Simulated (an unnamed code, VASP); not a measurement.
## BaTiO3 in VASP and in the unnamed code

Contents of INCAR:

```
ALGO     = Normal         # electronic algorithm
EDIFF    = 1E-6           # SCF threshold, eV
ENCUT    = 1340           # plane-wave cutoff, eV
GGA      = PE             # functional
GGA_COMPAT= False        
ISIF     = 2              # what is computed and relaxed
ISMEAR   = 0              # smearing method
LASPH    = True           # aspherical terms in the spheres
LCHARG   = False          # write CHGCAR
LREAL    = False          # projectors in reciprocal space
LWAVE    = False          # write WAVECAR
NBANDS   = 28             # bands
NELM     = 120            # most SCF steps
PREC     = Accurate       # precision mode
SIGMA    = 0.05           # smearing width, eV
```

Contents of KPOINTS:

```
k-points
0
Gamma
  8 8 8
```

File POSCAR:

```
BaTiO3
1.0
    4.0192501416      0.0000000000      0.0000000000
    0.0000000000      4.0192501416      0.0000000000
    0.0000000000      0.0000000000      3.8986726374
Ba Ti O
1 1 3
Direct
    0.5000000000      0.5000000000      0.5000000000
    0.0000000000      0.0000000000      0.0000000000
    0.5000000000      0.0000000000      0.0000000000
    0.0000000000      0.5000000000      0.0000000000
    0.0000000000      0.0000000000      0.5000000000
```

Input for the unnamed code:

```yaml
crystal:
  lattice:
    - [4.0192501416, 0.0, 0.0]
    - [0.0, 4.0192501416, 0.0]
    - [0.0, 0.0, 3.8986726374]
  atoms:
    - { symbol: Ba, position: [0.5, 0.5, 0.5] }
    - { symbol: Ti, position: [0.0, 0.0, 0.0] }
    - { symbol: O, position: [0.5, 0.0, 0.0] }
    - { symbol: O, position: [0.0, 0.5, 0.0] }
    - { symbol: O, position: [0.0, 0.0, 0.5] }
basis:
  ecutwfc: 420
kpoints:
  mp_grid: { grid: [8, 8, 8] }
hamiltonian:
  xc: pbe
scf:
  occupations: { method: gaussian, width: 0.05 }
output:
  forces: true
  stress: true
  eigenvalues: true
```

Change from the starting cell: strain -0.0300 x Voigt [0, 0, 1, 0, 0, 0], atoms carried along.

Alike in both runs: task single point; functional PBE; k mesh 8 × 8 × 8; occupations gaussian, width 0.05 eV; no spin polarisation.

|  | VASP | unnamed code |
| --- | --- | --- |
| version | VASP 6.6.1 | unnamed code |
| potentials or method | VASP PAW PBE potentials, release 64 (Ba_sv, Ti_sv, O_h) | scalar-relativistic, plane waves, PAW |
| plane-wave cutoff (eV) | 1340 | 420 |
| valence electrons in the cell | 40 | 40 |

VASP gave:

* gap on the k mesh at the Fermi level (eV): 1.72
* least direct gap on the mesh (eV): 1.85
* pressure (GPa): 7.3
* traceless stress, the component that is largest in VASP (GPa): 4.51

Problem. What did the unnamed code give for the same quantities?

Solution. gap on the k mesh at the Fermi level (eV): 1.78; least direct gap on the mesh (eV): 1.88; pressure (GPa): 5.6; traceless stress, the component that is largest in VASP (GPa): 4.38.

Neither program's run includes spin-orbit coupling.

How long it took:

|  | VASP | unnamed code |
| --- | --- | --- |
| wall time | not given | 7.1 s |
| run on | 1 core | 1 thread |
| processor | Intel Xeon Platinum 8259CL (Skylake/Cascade Lake) | Arm Neoverse V2 |
| launch command | `mpirun -np 1 vasp_std > vasp.out` | `dft run input.yaml --threads 1 --pin off --max-ram 2560MiB --backend cpu --events-out ev --progress --plain --runs-dir out` |

Each time is that of a single run on a shared host, so it is rough. A time includes anything else that the run computed. The unnamed code was a development build.
